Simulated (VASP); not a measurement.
# MgCd7O8 (P1) in VASP: a series of runs

The runs below take MgCd7O8 through single point, relaxation of volume and atoms at fixed shape, with PBEsol.

Everything below comes from runs of VASP 6.6.1. Logs are shortened: lines on timing, memory, paths and dates and some standing lists are left out, and cuts for length are marked.

### Step 1. The cell of the first run

The typed cell holds 64 atoms: a = 9.286 Å, b = 9.286 Å, c = 9.286 Å, α = 90.00°, β = 90.00°, γ = 90.00°.

### Step 2. Single point, PBEsol

The input, INCAR:

```
SYSTEM = MgCd7O8
ALGO = Normal
EDIFF = 1E-7
ENCUT = 520
GGA = PS
ISIF = 2
ISMEAR = -1
ISYM = 0
LASPH = .TRUE.
LCHARG = .FALSE.
LREAL = Auto
LUSENCCL = .FALSE.
LWAVE = .FALSE.
NBANDS = 306
NELM = 100
PREC = Accurate
SIGMA = 0.05
```

The input, KPOINTS:

```
Automatic mesh
0
Gamma
  1 1 1
  0.25 0.25 0.25
```

The input, POSCAR:

```
MgCd7O8
1.0
    9.2861203369      0.0000000000      0.0000000000
    0.0000000000      9.2861203369      0.0000000000
    0.0000000000      0.0000000000      9.2861203369
O Cd Mg
32 28 4
Direct
    0.2487670000      0.9986290000      0.0144560000
    0.2375880000      0.9874380000      0.4871660000
    0.2502680000      0.5012350000      0.0009890000
    0.2488260000      0.5148660000      0.4984440000
    0.7513090000      0.0001940000      0.0009290000
    0.7648810000      0.9987160000      0.4983720000
    0.7505790000      0.5004850000      0.0001950000
    0.7514140000      0.5011940000      0.4998540000
    0.0002250000      0.2492610000      0.0006370000
    0.0015660000      0.2352060000      0.4979800000
    0.0021900000      0.7522060000      0.0150440000
    0.0122280000      0.7620770000      0.4882490000
    0.5000720000      0.2499420000      0.9999030000
    0.4987410000      0.2487280000      0.4995330000
    0.4994430000      0.7501340000      0.0007580000
    0.4853550000      0.7513980000      0.4979810000
    0.0121240000      0.9886530000      0.2617080000
    0.0015610000      0.9982350000      0.7348560000
    0.0022780000      0.5154260000      0.2518500000
    0.0002750000      0.5009570000      0.7489930000
    0.4852290000      0.9982240000      0.2511360000
    0.4988300000      0.9998070000      0.7484410000
    0.4994170000      0.5009880000      0.2499070000
    0.5000880000      0.5001490000      0.7496660000
    0.2483010000      0.2352770000      0.2510970000
    0.2499890000      0.2487050000      0.7485210000
    0.2386260000      0.7620360000      0.2617050000
    0.2484150000      0.7513480000      0.7349770000
    0.7511030000      0.2492560000      0.2498710000
    0.7502070000      0.2499490000      0.7495990000
    0.7656010000      0.7522210000      0.2518970000
    0.7511140000      0.7501650000      0.7489310000
    0.0020010000      0.9986910000      0.0040430000
    0.0006180000      0.5023940000      0.0020830000
    0.0020340000      0.5043350000      0.4983720000
    0.4982350000      0.9998520000      0.0016350000
    0.4958970000      0.9981370000      0.4978680000
    0.5001910000      0.5002330000      0.9999660000
    0.4983050000      0.5019120000      0.4996100000
    0.2499480000      0.2481440000      0.0016340000
    0.2482660000      0.2456760000      0.4978760000
    0.2487730000      0.7518540000      0.0039590000
    0.7503480000      0.2501190000      0.9999400000
    0.7520420000      0.2481770000      0.4995570000
    0.7524650000      0.7505070000      0.0020990000
    0.7544140000      0.7518950000      0.4983700000
    0.2482520000      0.9981350000      0.7453920000
    0.2488030000      0.5042170000      0.2516410000
    0.2499830000      0.5018670000      0.7478750000
    0.7544190000      0.9986730000      0.2515740000
    0.7520690000      0.9998440000      0.7478830000
    0.7524770000      0.5024250000      0.2501910000
    0.7503850000      0.5002670000      0.7498180000
    0.0017230000      0.2463130000      0.2513640000
    0.0002930000      0.2479300000      0.7476350000
    0.0017940000      0.7516530000      0.7459490000
    0.4980590000      0.2479300000      0.2499190000
    0.4999210000      0.2497620000      0.7495180000
    0.4962390000      0.7516600000      0.2513870000
    0.4980730000      0.7501950000      0.7476770000
    0.0053660000      0.9946570000      0.4943510000
    0.2448190000      0.7552510000      0.4944080000
    0.2447630000      0.9946830000      0.2549470000
    0.0058270000      0.7556980000      0.2553440000
```

Potentials or basis: VASP PAW PBE potentials, release 64 (O, Cd, Mg).

Started as:

```sh
cat potpaw_PBE.64/O/POTCAR potpaw_PBE.64/Cd/POTCAR potpaw_PBE.64/Mg/POTCAR > POTCAR
mpirun -np 1 vasp_std > vasp.out
```

OUTCAR:

```text
SYSTEM = MgCd7O8
   EDIFF = 1E-7
   ENCUT = 520
   GGA = PS
   ISIF = 2
   ISMEAR = -1
   ISYM = 0
   LASPH = .TRUE.
   LREAL = Auto
   NELM = 100
   PREC = Accurate

 ion  position               nearest neighbor table
   1  0.249  0.999  0.014-  63 2.23  33 2.29  42 2.29  36 2.32  40 2.32  47 2.50
   2  0.238  0.987  0.487-  62 2.16  63 2.16  61 2.16  47 2.40  41 2.40  37 2.40
   3  0.250  0.501  0.001-  34 2.32  38 2.32  42 2.33  48 2.33  40 2.35  49 2.35
   4  0.249  0.515  0.498-  62 2.23  35 2.29  48 2.29  49 2.32  39 2.32  41 2.50
   5  0.751  0.000  0.001-  45 2.32  43 2.32  50 2.33  33 2.33  51 2.35  36 2.35
   6  0.765  0.999  0.498-  61 2.23  50 2.29  46 2.29  44 2.32  51 2.32  37 2.50
[... 76 lines left out ...]
  58  0.500  0.250  0.750-  26 2.32  22 2.32  14 2.32  30 2.32  13 2.33  24 2.33  43 3.29  38 3.29
                            53 3.29  36 3.30  49 3.30  39 3.30  51 3.30  44 3.30  40 3.30  37 3.30
  59  0.496  0.752  0.251-  21 2.29  16 2.29  15 2.33  23 2.33  27 2.40  31 2.50  37 3.24  62 3.25
                            63 3.25  48 3.25  42 3.25  36 3.27  39 3.27  38 3.30  46 3.32  50 3.32
  60  0.498  0.750  0.748-  22 2.32  28 2.32  16 2.32  24 2.32  32 2.35  15 2.35  39 3.26  49 3.26
                            37 3.27  47 3.27  53 3.30  38 3.30  36 3.31  51 3.31  42 3.32  46 3.32
  61  0.005  0.995  0.494-   2 2.16  12 2.16  17 2.16   6 2.23  18 2.23  10 2.23  64 3.14  63 3.14
                            62 3.14  46 3.24  50 3.24  41 3.24  47 3.24  56 3.25  54 3.25  55 3.33
  62  0.245  0.755  0.494-   2 2.16  12 2.16  27 2.16   4 2.23  16 2.23  28 2.23  64 3.14  61 3.14
                            63 3.14  35 3.24  48 3.24  47 3.24  37 3.24  59 3.25  56 3.25  60 3.33
  63  0.245  0.995  0.255-   2 2.16  17 2.16  27 2.16  21 2.23   1 2.23  25 2.23  64 3.14  61 3.14
                            62 3.14  33 3.24  42 3.24  41 3.24  37 3.24  59 3.25  54 3.25  57 3.33
  64  0.006  0.756  0.255-  27 2.16  12 2.16  17 2.16  31 2.23  19 2.23  11 2.23  63 3.14  61 3.14
                            62 3.14  33 3.25  42 3.25  50 3.25  35 3.25  46 3.25  48 3.25  34 3.33

IMPORTANT INFORMATION: All symmetrisations will be switched off!
NOSYMM: (Re-)initialisation of all symmetry stuff for point group C_1.

----------------------------------------------------------------------------------------

                                     Primitive cell

  volume of cell :     800.7610

  direct lattice vectors                    reciprocal lattice vectors
     9.286120337  0.000000000  0.000000000     0.107687599  0.000000000  0.000000000
     0.000000000  9.286120337  0.000000000     0.000000000  0.107687599  0.000000000
     0.000000000  0.000000000  9.286120337     0.000000000  0.000000000  0.107687599

  length of vectors
     9.286120337  9.286120337  9.286120337     0.107687599  0.107687599  0.107687599

  position of ions in fractional coordinates (direct lattice)
     0.248767000  0.998629000  0.014456000
     0.237588000  0.987438000  0.487166000
     0.250268000  0.501235000  0.000989000
     0.248826000  0.514866000  0.498444000
     0.751309000  0.000194000  0.000929000
     0.764881000  0.998716000  0.498372000
[... 56 lines left out ...]
     0.244763000  0.994683000  0.254947000
     0.005827000  0.755698000  0.255344000

  ion indices of the primitive-cell ions
   primitive index   ion index
                 1           1
                 2           2
                 3           3
                 4           4
                 5           5
                 6           6
[... 56 lines left out ...]
                63          63
                64          64

----------------------------------------------------------------------------------------

 KPOINTS: Automatic mesh

Automatic generation of k-mesh.
 Grid dimensions read from file:
 generate k-points for:    1    1    1

 Generating k-lattice:

  Cartesian coordinates                     Fractional coordinates (reciprocal lattice)
     0.107687599  0.000000000  0.000000000     1.000000000  0.000000000  0.000000000
     0.000000000  0.107687599  0.000000000     0.000000000  1.000000000  0.000000000
     0.000000000  0.000000000  0.107687599     0.000000000  0.000000000  1.000000000

  Length of vectors
     0.107687599  0.107687599  0.107687599

  Shift w.r.t. Gamma in fractional coordinates (k-lattice)
     0.250000000  0.250000000  0.250000000

 Subroutine IBZKPT returns following result:
 ===========================================

 Found      4 irreducible k-points:

 Following reciprocal coordinates:
            Coordinates               Weight
  0.250000  0.250000  0.250000      2.000000
 -0.250000  0.250000  0.250000      2.000000
 -0.250000 -0.250000  0.250000      2.000000
  0.250000 -0.250000  0.250000      2.000000
   k-points           NKPTS =      4   k-points in BZ     NKDIM =      4   number of bands    NBANDS=    306
   number of dos      NEDOS =    301   number of ions     NIONS =     64
   total plane-waves  NPLWV = 343000
   dimension x,y,z NGX =    70 NGY =   70 NGZ =   70
   dimension x,y,z NGXF=   140 NGYF=  140 NGZF=  140
   ions per type =              32  28   4
   NGX,Y,Z   is equivalent  to a cutoff of  12.53, 12.53, 12.53 a.u.
   NGXF,Y,Z  is equivalent  to a cutoff of  25.06, 25.06, 25.06 a.u.
 SYSTEM =  MgCd7O8
   PREC   = accura    normal or accurate (medium, high low for compatibility)
   ISTART =      0    job   : 0-new  1-cont  2-samecut
   ICHARG =      2    charge: 1-file 2-atom 10-const
   ISPIN  =      1    spin polarized calculation?
   LNONCOLLINEAR =      F non collinear calculations
   LSORBIT =      F    spin-orbit coupling
   LASPH  =      T    aspherical Exc in radial PAW
   ENCUT  =  520.0 eV  38.22 Ry    6.18 a.u.  17.27 17.27 17.27*2*pi/ulx,y,z
   NELM   =    100;   NELMIN=  2; NELMDL= -5     # of ELM steps
   EDIFF  = 0.1E-06   stopping-criterion for ELM
   LREAL  =      T    real-space projection
   EDIFFG = 0.1E-05   stopping-criterion for IOM
   NSW    =      0    number of steps for IOM
   IBRION =     -1    ionic relax: 0-MD 1-quasi-New 2-CG
   NFREE  =      0    steps in history (QN), initial steepest desc. (CG)
   ISIF   =      2    stress and relaxation
   ISYM   =      0    0-nonsym 1-usesym 2-fastsym
   POTIM  = 0.5000    time-step for ionic-motion
   TEBEG  =    0.0;   TEEND  =   0.0 temperature during run
   PSTRESS=    0.0 pullay stress
   NELECT =     536.0000    total number of electrons
   NUPDOWN=      -1.0000    fix difference up-down
   EMIN   =  10.00;   EMAX   =-10.00  energy-range for DOS
   EFERMI =   0.00;   METHOD = LEGACY
   ISMEAR =    -1;   SIGMA  =   0.05  broadening in eV -4-tet -1-fermi 0-gaus
   EFERMI_NEDOS =   21; number of points for ismear=-14 and -15
   IALGO  =     38    algorithm
   IMIX   =      4    mixing-type and parameters
     AMIX     =   0.40;   BMIX     =  1.00
     AMIX_MAG =   1.60;   BMIX_MAG =  1.00
  volume/ion in A,a.u.               =      12.51        84.43
  Fermi-wavevector in a.u.,A,eV,Ry     =   1.432063  2.706207 27.902888  2.050804
  Thomas-Fermi vector in A             =   2.551731
   LORBIT       =      0    0 simple, 1 ext, 2 COOP (PROOUT), +10 PAW based schemes
   GGA     = PS    functional components
   LHFCALC =     F    Hartree Fock is set to
   AEXX    =    0.0000 exact exchange contribution
   IVDW    =     0    specifies the selected vdW correction
   LEPSILON=     F    determine dielectric tensor
   LRPA    =     F    only Hartree local field effects (RPA)
 non-spin polarized calculation
  energy-cutoff  :      520.00
  volume of cell :      800.76
 maximum number of plane-waves:     21524
 NGX is ok and might be reduce to    70

 number of electron     535.9999952 magnetization

 Free energy of the ion-electron system (eV)
  ---------------------------------------------------
  ext. energy  EPLUGINS =         0.00000000
  ---------------------------------------------------
  free energy    TOTEN  =      -286.45911236 eV

  energy without entropy =     -286.45909557  energy(sigma->0) =     -286.45910397

 E-fermi :   2.6054     XC(G=0): -11.9012

 val. band max:        1.9697703698   @ k =  -0.2500  -0.2500   0.2500
 cond. band min:       3.2051124196   @ k =   0.2500  -0.2500   0.2500
 fundamental gap:      1.2353420498
 Fermi energy:         2.6054179005

 k-point     1 :       0.2500    0.2500    0.2500
  band No.  band energies     occupation
      1     -15.2311      2.00000
      2     -14.9860      2.00000
      3     -14.9860      2.00000
      4     -14.9686      2.00000
      5     -14.7827      2.00000
      6     -14.7826      2.00000
[... 272 lines left out ...]
    279       6.6440      0.00000
    280       6.6443      0.00000

 k-point     2 :      -0.2500    0.2500    0.2500
  band No.  band energies     occupation
      1     -15.2311      2.00000
      2     -14.9863      2.00000
      3     -14.9860      2.00000
      4     -14.9684      2.00000
      5     -14.7829      2.00000
      6     -14.7824      2.00000
[... 272 lines left out ...]
    279       6.6452      0.00000
    280       6.6462      0.00000

 k-point     3 :      -0.2500   -0.2500    0.2500
  band No.  band energies     occupation
      1     -15.2311      2.00000
      2     -14.9863      2.00000
      3     -14.9860      2.00000
      4     -14.9684      2.00000
      5     -14.7829      2.00000
      6     -14.7824      2.00000
[... 272 lines left out ...]
    279       6.6452      0.00000
    280       6.6462      0.00000

 k-point     4 :       0.2500   -0.2500    0.2500
  band No.  band energies     occupation
      1     -15.2311      2.00000
      2     -14.9863      2.00000
      3     -14.9861      2.00000
      4     -14.9684      2.00000
      5     -14.7830      2.00000
      6     -14.7824      2.00000
[... 272 lines left out ...]
    279       6.6453      0.00000
    280       6.6461      0.00000
 [bands above 280 left out]

------------------------ aborting loop because EDIFF is reached ----------------------------------------

  FORCE on cell =-STRESS in cart. coord.  units (eV):
  Direction    XX          YY          ZZ          XY          YZ          ZX
  --------------------------------------------------------------------------------------
  -------------------------------------------------------------------------------------
  Total        7.4041321      7.3983683      7.4000056      0.0778887      0.0649945      0.0636069
  in kB       14.8143234     14.8027909     14.8060670      0.1558411      0.1300422      0.1272659
  external PRESSURE =      14.8077271 kB  Pullay stress =       0.0000000 kB

 VOLUME and BASIS-vectors are now :
 -----------------------------------------------------------------------------
  energy-cutoff  :      520.00
  volume of cell :      800.76
      direct lattice vectors                 reciprocal lattice vectors
     9.286120337  0.000000000  0.000000000     0.107687599  0.000000000  0.000000000
     0.000000000  9.286120337  0.000000000     0.000000000  0.107687599  0.000000000
     0.000000000  0.000000000  9.286120337     0.000000000  0.000000000  0.107687599

 POSITION                                       TOTAL-FORCE (eV/Angst)
 -----------------------------------------------------------------------------------
      2.31008      9.27339      0.13424        -0.006323     -0.003933      0.050030
      2.20627      9.16947      4.52388        -0.012918     -0.013260     -0.016055
      2.32402      4.65453      0.00918         0.000912     -0.009736     -0.012380
      2.31063      4.78111      4.62861        -0.008127      0.048540     -0.009819
      6.97675      0.00180      0.00863        -0.009709     -0.002444     -0.011495
      7.10278      9.27420      4.62794         0.050744     -0.007322     -0.006713
[... 56 lines left out ...]
      2.27290      9.23675      2.36747        -0.002554     -0.002007      0.009304
      0.05411      7.01750      2.37116        -0.000720      0.001411      0.004109
 -----------------------------------------------------------------------------------
    total drift:                                0.006451      0.005978     -0.005774

  FREE ENERGIE OF THE ION-ELECTRON SYSTEM (eV)
  ---------------------------------------------------
  free  energy   TOTEN  =      -286.4591123591 eV

  energy  without entropy=     -286.4590955726  energy(sigma->0) =     -286.45910397
```

Wall time 2.4 min (1 × NVIDIA H100 80GB with 1 thread of AMD EPYC 7R13 (Zen 3), shared host); peak memory 2 GiB.

What came out:

```yaml
Free_energy: -286.4591 eV
Pressure: 1.5 GPa
Largest_force: 0.106 eV/Å
Band_gap_on_the_k_mesh: 1.24 eV
```

Forces in eV/Å, atoms in the order of the input:
```
O   -0.006 -0.004  0.050
O   -0.013 -0.013 -0.016
O    0.001 -0.010 -0.012
O   -0.008  0.049 -0.010
O   -0.010 -0.002 -0.011
O    0.051 -0.007 -0.007
O    0.003  0.000  0.001
O   -0.011 -0.010  0.000
O   -0.002  0.008 -0.003
O    0.008 -0.048  0.011
O   -0.015 -0.023  0.044
O    0.046  0.045 -0.072
O   -0.002  0.001 -0.003
O    0.015  0.011  0.005
O    0.007 -0.001 -0.006
O   -0.047  0.010  0.010
O    0.052 -0.078  0.050
O    0.007  0.014 -0.048
O   -0.019  0.041 -0.019
O   -0.002 -0.002  0.007
O   -0.046  0.014  0.008
O    0.012  0.005  0.011
O    0.009 -0.004 -0.003
O    0.000 -0.005  0.002
O    0.018 -0.048  0.007
O    0.003  0.014  0.011
O   -0.069  0.049  0.047
O    0.013  0.010 -0.047
O   -0.006  0.011 -0.001
O    0.001 -0.001 -0.002
O    0.037 -0.022 -0.021
O   -0.007 -0.003  0.012
Cd  -0.011  0.009 -0.019
Cd  -0.003 -0.007 -0.006
Cd  -0.009 -0.016  0.009
Cd   0.007  0.003 -0.006
Cd   0.008  0.010  0.009
Cd   0.002 -0.005 -0.002
Cd   0.006 -0.006  0.002
Cd   0.004  0.006 -0.005
Cd   0.008  0.011  0.009
Cd   0.008 -0.009 -0.014
Cd  -0.002  0.002 -0.004
Cd  -0.008  0.007  0.002
Cd  -0.007 -0.001 -0.005
Cd  -0.015 -0.010  0.007
Cd   0.011  0.007  0.011
Cd   0.008 -0.013 -0.010
Cd   0.004 -0.005  0.008
Cd  -0.018  0.008 -0.009
Cd  -0.008  0.005  0.006
Cd  -0.007 -0.006 -0.001
Cd  -0.003 -0.003  0.002
Cd  -0.005  0.011 -0.007
Cd  -0.003  0.006  0.007
Cd  -0.006 -0.007  0.012
Cd   0.004  0.006 -0.004
Cd   0.001  0.004  0.002
Cd   0.013 -0.008 -0.007
Cd   0.005 -0.004  0.007
Mg   0.007  0.000  0.000
Mg  -0.004  0.008 -0.002
Mg  -0.003 -0.002  0.009
Mg  -0.001  0.001  0.004
```

Caveat: the PAW data sets were made with another functional, which shifts forces and pressure a little; a shifted mesh leaves out Γ, where band edges can lie. A k mesh can miss the band edges.

[end of part 1 of 2]
